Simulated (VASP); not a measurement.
# Sr (Fm-3m) in VASP: a series of runs

Sr is run at these levels: PBEsol; tasks: relaxation of cell and atoms.

Program: VASP 6.6.1. These are calculated values, not measurements. Logs are shortened: lines on timing, memory, paths and dates and some standing lists are left out, and cuts for length are marked.

**1. The cell of the first run**

The structure is cubic, space group Fm-3m (No. 225). The conventional cell has a = 5.916 Å, b = 5.916 Å, c = 5.916 Å, α = 90.00°, β = 90.00°, γ = 90.00°. Sr (site symmetry m-3m) has 12 Sr at 4.18 Å within 5.5 Å.

**2. Relaxation of cell and atoms, PBEsol**

INCAR

```
PREC = Accurate
ENCUT = 500
EDIFF = 1E-7
ISMEAR = 0
SIGMA = 0.1
LREAL = False
LASPH = True
NELM = 120
ALGO = Normal
ISIF = 3
LWAVE = False
LCHARG = False
GGA = PS
IBRION = 2
NSW = 100
EDIFFG = -0.005
GGA_COMPAT = False
NELMIN = 4
```

KPOINTS

```
Automatic mesh
0
Gamma
  12 12 12
```

POSCAR

```
Sr
1.0
    0.0000000000      2.9579194551      2.9579194551
    2.9579194551      0.0000000000      2.9579194551
    2.9579194551      2.9579194551      0.0000000000
Sr
1
Direct
    0.0000000000      0.0000000000      0.0000000000
```

Potentials or basis: VASP PAW PBE potentials, release 64 (Sr_sv).

Run with:

```console
$ cat potpaw_PBE.64/Sr_sv/POTCAR > POTCAR
$ mpirun -np 1 vasp_std > vasp.out
```

OUTCAR:

```text
PREC = Accurate
   ENCUT = 500
   EDIFF = 1E-7
   ISMEAR = 0
   LREAL = False
   LASPH = True
   NELM = 120
   ISIF = 3
   GGA = PS
   IBRION = 2
   NSW = 100
   EDIFFG = -0.005
   NELMIN = 4

 ion  position               nearest neighbor table
   1  0.000  0.000  0.000-

  LATTYP: Found a face centered cubic cell.
 ALAT       =     5.9158389102

  Lattice vectors:

 A1 = (   0.0000000000,   2.9579194551,   2.9579194551)
 A2 = (   2.9579194551,   0.0000000000,   2.9579194551)
 A3 = (   2.9579194551,   2.9579194551,   0.0000000000)

Analysis of symmetry for initial positions (statically):
=====================================================================
 Subroutine PRICEL returns:
 Original cell was already a primitive cell.

 Routine SETGRP: Setting up the symmetry group for a
 face centered cubic supercell.

 Subroutine GETGRP returns: Found 48 space group operations
 (whereof 48 operations were pure point group operations)
 out of a pool of 48 trial point group operations.

The static configuration has the point symmetry O_h .

Analysis of symmetry for dynamics (positions and initial velocities):
=====================================================================
 Subroutine PRICEL returns:
 Original cell was already a primitive cell.

 Routine SETGRP: Setting up the symmetry group for a
 face centered cubic supercell.

 Subroutine GETGRP returns: Found 48 space group operations
 (whereof 48 operations were pure point group operations)
 out of a pool of 48 trial point group operations.

The dynamic configuration has the point symmetry O_h .

 Subroutine INISYM returns: Found 48 space group operations
 (whereof 48 operations are pure point group operations),
 and found     1 'primitive' translations

----------------------------------------------------------------------------------------

                                     Primitive cell

  volume of cell :      51.7594

  direct lattice vectors                    reciprocal lattice vectors
[... 142 lines left out ...]
  Total        0.0106112      0.0106112      0.0106112      0.0000000      0.0000000      0.0000000
  in kB        0.3284619      0.3284619      0.3284619      0.0000000      0.0000000      0.0000000
  external PRESSURE =       0.3284619 kB  Pullay stress =       0.0000000 kB

 VOLUME and BASIS-vectors are now :
 -----------------------------------------------------------------------------
  energy-cutoff  :      500.00
  volume of cell :       51.76
      direct lattice vectors                 reciprocal lattice vectors
     0.000000000  2.957919455  2.957919455    -0.169037733  0.169037733  0.169037733
     2.957919455  0.000000000  2.957919455     0.169037733 -0.169037733  0.169037733
     2.957919455  2.957919455  0.000000000     0.169037733  0.169037733 -0.169037733

 POSITION                                       TOTAL-FORCE (eV/Angst)
 -----------------------------------------------------------------------------------
      0.00000      0.00000      0.00000        -0.000000     -0.000000     -0.000000
 -----------------------------------------------------------------------------------
    total drift:                                0.000000      0.000000      0.000000

  FREE ENERGIE OF THE ION-ELECTRON SYSTEM (eV)
  ---------------------------------------------------
  free  energy   TOTEN  =        -1.8424784160 eV

  energy  without entropy=       -1.8367857382  energy(sigma->0) =       -1.83963208

--------------------------------------- Ionic step        2  -------------------------------------------

 number of electron      10.0000000 magnetization

 Free energy of the ion-electron system (eV)
  ---------------------------------------------------
  ext. energy  EPLUGINS =         0.00000000
  ---------------------------------------------------
  free energy    TOTEN  =        -1.84248960 eV

  energy without entropy =       -1.83675736  energy(sigma->0) =       -1.83962348

 E-fermi :   1.7096     XC(G=0):  -7.6168

 val. band max:        1.6950104594   @ k =  -0.3333   0.3333   0.1667
 cond. band min:       1.7293995904   @ k =  -0.3333   0.3333   0.1667
 fundamental gap:      0.0343891311
 Fermi energy:         1.7095758186

 k-point     1 :       0.0000    0.0000    0.0000
  band No.  band energies     occupation
      1     -34.7233      2.00000
      2     -16.6130      2.00000
      3     -16.6130      2.00000
      4     -16.6130      2.00000
      5      -2.0507      2.00000
      6       4.0934      0.00000
      7       4.0934      0.00000
      8       4.0934      0.00000
      9       5.6658      0.00000
[... 265 lines left out ...]
 k-point    24 :      -0.4167    0.1667    0.0000
  band No.  band energies     occupation
      1     -34.7028      2.00000
      2     -16.8352      2.00000
      3     -16.6905      2.00000
      4     -16.6551      2.00000
      5       0.9092      2.00000
      6       1.8395      0.06605
      7       3.3135      0.00000
      8       4.2745      0.00000
      9       6.4598      0.00000

 [... further k-points ...]

------------------------ aborting loop because EDIFF is reached ----------------------------------------

  FORCE on cell =-STRESS in cart. coord.  units (eV):
  Direction    XX          YY          ZZ          XY          YZ          ZX
  --------------------------------------------------------------------------------------
  -------------------------------------------------------------------------------------
  Total        0.0042418      0.0042418      0.0042418      0.0000000      0.0000000     -0.0000000
  in kB        0.1310994      0.1310994      0.1310994      0.0000000      0.0000000     -0.0000000
  external PRESSURE =       0.1310994 kB  Pullay stress =       0.0000000 kB

 VOLUME and BASIS-vectors are now :
 -----------------------------------------------------------------------------
  energy-cutoff  :      500.00
  volume of cell :       51.84
      direct lattice vectors                 reciprocal lattice vectors
     0.000000000  2.959433647  2.959433647    -0.168951245  0.168951245  0.168951245
     2.959433647  0.000000000  2.959433647     0.168951245 -0.168951245  0.168951245
     2.959433647  2.959433647  0.000000000     0.168951245  0.168951245 -0.168951245

 POSITION                                       TOTAL-FORCE (eV/Angst)
 -----------------------------------------------------------------------------------
      5.91887      5.91887      5.91887         0.000000      0.000000      0.000000
 -----------------------------------------------------------------------------------
    total drift:                               -0.000000     -0.000000      0.000000

  FREE ENERGIE OF THE ION-ELECTRON SYSTEM (eV)
  ---------------------------------------------------
  free  energy   TOTEN  =        -1.8424895992 eV

  energy  without entropy=       -1.8367573639  energy(sigma->0) =       -1.83962348

 reached required accuracy - stopping structural energy minimisation
```

OSZICAR:

```text
N       E                     dE             d eps       ncg     rms          rms(c)
DAV:   1     0.361508326076E+02    0.36151E+02   -0.47280E+03  1304   0.929E+02
DAV:   2    -0.303813395221E+00   -0.36455E+02   -0.35871E+02  1389   0.163E+02
DAV:   3    -0.179184776454E+01   -0.14880E+01   -0.14795E+01  1939   0.272E+01
[... 15 lines left out ...]
DAV:   4    -0.184248853478E+01   -0.47217E-05   -0.49169E-06  1702   0.185E-02    0.194E-02
DAV:   5    -0.184248952717E+01   -0.99239E-06   -0.20095E-05  1900   0.266E-02    0.640E-03
DAV:   6    -0.184248972143E+01   -0.19426E-06   -0.13386E-07  1113   0.270E-03    0.396E-03
DAV:   7    -0.184248954556E+01    0.17587E-06   -0.61576E-08   784   0.297E-03    0.804E-04
DAV:   8    -0.184248959922E+01   -0.53661E-07   -0.25028E-08   700   0.116E-03
   2 F= -.18424896E+01 E0= -.18396235E+01  d E =-.111832E-04
```

Run time: 46 s. Hardware: 1 thread of Intel Xeon 8259CL, shared host; peak memory 0.2 GiB.

What came out:

| Property | Result |
| --- | --- |
| Free energy | -1.8425 eV |
| Relaxed volume | 51.84 Å³/atom |
| Relaxed cell | a = 4.185 Å, b = 4.185 Å, c = 4.185 Å, α = 60.00°, β = 60.00°, γ = 60.00° |
| Space group after relaxing (to 0.1 Å) | Fm-3m (No. 225) |
| Energy gained by relaxing | 0.0 meV/atom |
| Ionic steps | 2 |
| Pressure after relaxing | 0.0 GPa |
| Band gap on the k mesh | zero (filled and empty bands overlap) |

Final structure:
```
CELL_PARAMETERS angstrom
0.00000 2.95943 2.95943
2.95943 0.00000 2.95943
2.95943 2.95943 0.00000
ATOMIC_POSITIONS crystal
Sr 0.00000 0.00000 0.00000
```

Caveat: the PAW data sets were made with another functional, which shifts forces and pressure a little.

**3. Relaxation of cell and atoms, PBEsol**

INCAR

```
SYSTEM = Sr
  PREC = Accurate
  ENCUT = 500
  EDIFF = 1E-7
  ISMEAR = -1
  SIGMA = 0.15
  LREAL = .False.
  LASPH = .True.
  NELM = 120
  ALGO = Normal
  ISIF = 3
  LWAVE = .False.
  LCHARG = .False.
  GGA = PS
  IBRION = 2
  NSW = 80
  EDIFFG = -0.001
  GGA_COMPAT = .False.
  NELMIN = 4
```

KPOINTS

```
Automatic mesh
0
Gamma
  12 12 12
  0 0 0
```

POSCAR is that of step 2.

Potentials or basis: VASP PAW PBE potentials, release 64 (Sr_sv).

Run with:

```console
$ cat potpaw_PBE.64/Sr_sv/POTCAR > POTCAR
$ mpirun -np 1 vasp_std > vasp.out
```

OUTCAR:

```text
SYSTEM = Sr
   PREC = Accurate
   ENCUT = 500
   EDIFF = 1E-7
   ISMEAR = -1
   LREAL = .False.
   LASPH = .True.
   NELM = 120
   ISIF = 3
   GGA = PS
   IBRION = 2
   NSW = 80
   EDIFFG = -0.001
   NELMIN = 4

 ion  position               nearest neighbor table
   1  0.000  0.000  0.000-

  LATTYP: Found a face centered cubic cell.
 ALAT       =     5.9158389102

  Lattice vectors:

 A1 = (   0.0000000000,   2.9579194551,   2.9579194551)
 A2 = (   2.9579194551,   0.0000000000,   2.9579194551)
 A3 = (   2.9579194551,   2.9579194551,   0.0000000000)

Analysis of symmetry for initial positions (statically):
=====================================================================
 Subroutine PRICEL returns:
 Original cell was already a primitive cell.

 Routine SETGRP: Setting up the symmetry group for a
 face centered cubic supercell.

 Subroutine GETGRP returns: Found 48 space group operations
 (whereof 48 operations were pure point group operations)
 out of a pool of 48 trial point group operations.

The static configuration has the point symmetry O_h .

Analysis of symmetry for dynamics (positions and initial velocities):
=====================================================================
 Subroutine PRICEL returns:
 Original cell was already a primitive cell.

[... 256 lines left out ...]
--------------------------------------- Ionic step        4  -------------------------------------------

 number of electron      10.0000000 magnetization

 Free energy of the ion-electron system (eV)
  ---------------------------------------------------
  ext. energy  EPLUGINS =         0.00000000
  ---------------------------------------------------
  free energy    TOTEN  =        -1.88614976 eV

  energy without entropy =       -1.79062765  energy(sigma->0) =       -1.83838870

 E-fermi :   1.6189     XC(G=0):  -7.5816

 val. band max:        1.6068226121   @ k =  -0.3333   0.4167   0.1667
 cond. band min:       1.6548408279   @ k =  -0.3333   0.3333   0.1667
 fundamental gap:      0.0480182157
 Fermi energy:         1.6188888839

 k-point     1 :       0.0000    0.0000    0.0000
  band No.  band energies     occupation
      1     -34.7744      2.00000
      2     -16.6672      2.00000
      3     -16.6672      2.00000
      4     -16.6672      2.00000
      5      -2.0720      2.00000
      6       4.0472      0.00000
      7       4.0472      0.00000
      8       4.0472      0.00000
      9       5.6033      0.00000
[... 265 lines left out ...]
 k-point    24 :      -0.4167    0.1667    0.0000
  band No.  band energies     occupation
      1     -34.7549      2.00000
      2     -16.8812      2.00000
      3     -16.7419      2.00000
      4     -16.7079      2.00000
      5       0.8736      1.98619
      6       1.7922      0.47892
      7       3.2728      0.00003
      8       4.2265      0.00000
      9       6.3873      0.00000

 [... further k-points ...]

------------------------ aborting loop because EDIFF is reached ----------------------------------------

  FORCE on cell =-STRESS in cart. coord.  units (eV):
  Direction    XX          YY          ZZ          XY          YZ          ZX
  --------------------------------------------------------------------------------------
  -------------------------------------------------------------------------------------
  Total        0.0003252      0.0003252      0.0003252      0.0000000      0.0000000      0.0000000
  in kB        0.0099412      0.0099412      0.0099412      0.0000000      0.0000000      0.0000000
  external PRESSURE =       0.0099412 kB  Pullay stress =       0.0000000 kB
[... 16 lines left out ...]
  FREE ENERGIE OF THE ION-ELECTRON SYSTEM (eV)
  ---------------------------------------------------
  free  energy   TOTEN  =        -1.8861497559 eV

  energy  without entropy=       -1.7906276482  energy(sigma->0) =       -1.83838870

 reached required accuracy - stopping structural energy minimisation
```

OSZICAR:

```text
N       E                     dE             d eps       ncg     rms          rms(c)
DAV:   1     0.361316085400E+02    0.36132E+02   -0.47280E+03  1304   0.929E+02
[... 37 lines left out ...]
       N       E                     dE             d eps       ncg     rms          rms(c)
DAV:   1    -0.188615457606E+01   -0.49712E-05   -0.12313E-04  1536   0.921E-02    0.194E-02
DAV:   2    -0.188615030309E+01    0.42730E-05   -0.97761E-06  1384   0.309E-02    0.656E-03
DAV:   3    -0.188614890480E+01    0.13983E-05   -0.57285E-06  1917   0.152E-02    0.622E-03
DAV:   4    -0.188614931217E+01   -0.40737E-06   -0.13921E-07   955   0.311E-03    0.353E-03
DAV:   5    -0.188614979082E+01   -0.47865E-06   -0.75069E-07  1841   0.482E-03    0.139E-03
DAV:   6    -0.188614975587E+01    0.34956E-07   -0.37439E-09   663   0.488E-04
   4 F= -.18861498E+01 E0= -.18383887E+01  d E =-.316326E-03
```

Wall time 84 s (1 thread of Intel Xeon 8259CL, shared host); peak memory 0.2 GiB.

Results:

```
Free energy                           : -1.8861 eV
Relaxed volume                        : 52.41 Å³/atom
Relaxed cell                          : a = 4.201 Å, b = 4.201 Å, c = 4.201 Å, α = 60.00°, β = 60.00°, γ = 60.00°
Space group after relaxing (to 0.1 Å) : Fm-3m (No. 225)
Energy gained by relaxing             : 0.3 meV/atom
Ionic steps                           : 4
Pressure after relaxing               : 0.0 GPa
Band gap on the k mesh                : zero (bands 5 and 6 overlap by 0.01 eV)
```

The path:
```
step  energy change (eV)  largest force (eV/Å)  pressure (GPa)  volume (Å³)
   1              0.0000                0.0000            0.16        51.76
   2             -0.0003                0.0000            0.06        52.14
   3             -0.0003                0.0000            0.00        52.42
   4             -0.0003                0.0000            0.00        52.41
```

Final structure:
```cif
data_structure
_symmetry_space_group_name_H-M 'P 1'
_symmetry_Int_Tables_number 1
_cell_length_a 4.2005
_cell_length_b 4.2005
_cell_length_c 4.2005
_cell_angle_alpha 60.000
_cell_angle_beta 60.000
_cell_angle_gamma 60.000
_cell_volume 52.41
loop_
_atom_site_label
_atom_site_type_symbol
_atom_site_fract_x
_atom_site_fract_y
_atom_site_fract_z
_atom_site_occupancy
Sr1 Sr 0.00000 0.00000 0.00000 1
```

Levels at points of the mesh, in eV from the Fermi level:
```csv
k point,band 1,band 2,band 3,band 4,band 5,band 6,band 7,band 8,band 9
"(0.00, 0.00, 0.00)",-36.39,-18.29,-18.29,-18.29,-3.69,2.43,2.43,2.43,3.98
"(0.50, 0.00, 0.00)",-36.38,-18.52,-18.32,-18.32,-1.12,0.18,2.26,2.26,5.09
"(0.50, 0.50, 0.00)",-36.37,-18.51,-18.37,-18.37,-0.66,0.34,1.21,5.10,5.42
```

Caveat: the PAW data sets were made with another functional, which shifts forces and pressure a little.

The gap in the log of VASP goes by the Fermi energy; the results here count the filled bands.